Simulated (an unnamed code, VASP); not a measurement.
**Two plane-wave programs on LiSiS3**

```
CELL_PARAMETERS angstrom
6.25056 0.00000 0.00000
-3.12528 5.41315 0.00000
0.00000 0.00000 5.90087
ATOMIC_POSITIONS crystal
Li 0.33333 0.66667 0.75000
Li 0.66667 0.33333 0.25000
Si 0.00000 0.00000 0.00000
Si 0.00000 0.00000 0.50000
S 0.83842 0.67684 0.75000
S 0.32316 0.16158 0.75000
S 0.83842 0.16158 0.75000
S 0.16158 0.32316 0.25000
S 0.67684 0.83842 0.25000
S 0.16158 0.83842 0.25000
```

Alike in both runs: task relaxation of cell and atoms; functional PBE; k mesh 6 × 6 × 6; occupations gaussian, width 0.1 eV; no spin polarisation.

```csv
,VASP,unnamed code
version,VASP 6.6.1,unnamed code
potentials or method,"VASP PAW PBE potentials, release 64 (Li_sv, Si, S)","scalar-relativistic, plane waves, PAW"
plane-wave cutoff (eV),750,420
valence electrons in the cell,50,50
```

```tsv
	VASP	unnamed code	unnamed code less VASP
gap on the k mesh at the Fermi level, each at its own relaxed structure (eV)	none	none	-
relaxed volume (Å³/atom)	20.25	20.33	+0.075
relaxed length of the cell vector where the two differ most in proportion (Å)	6.312	6.322	+0.0101
```

A gap of «none» marks a metal or a gap that the smearing closes.

Time and hardware:

- unnamed code: 29 s of wall time on 1 thread of an Intel Xeon 6975P-C (Granite Rapids), started by `dft run input.yaml --threads 1 --pin off --max-ram 2048MiB --backend cpu --events-out ev --progress --plain --runs-dir out`.

Each run was timed once on a shared host, so it is rough. The unnamed code's time covers its whole relaxation, of 4 steps. The unnamed code was a development build. These times show the scale of the cost.
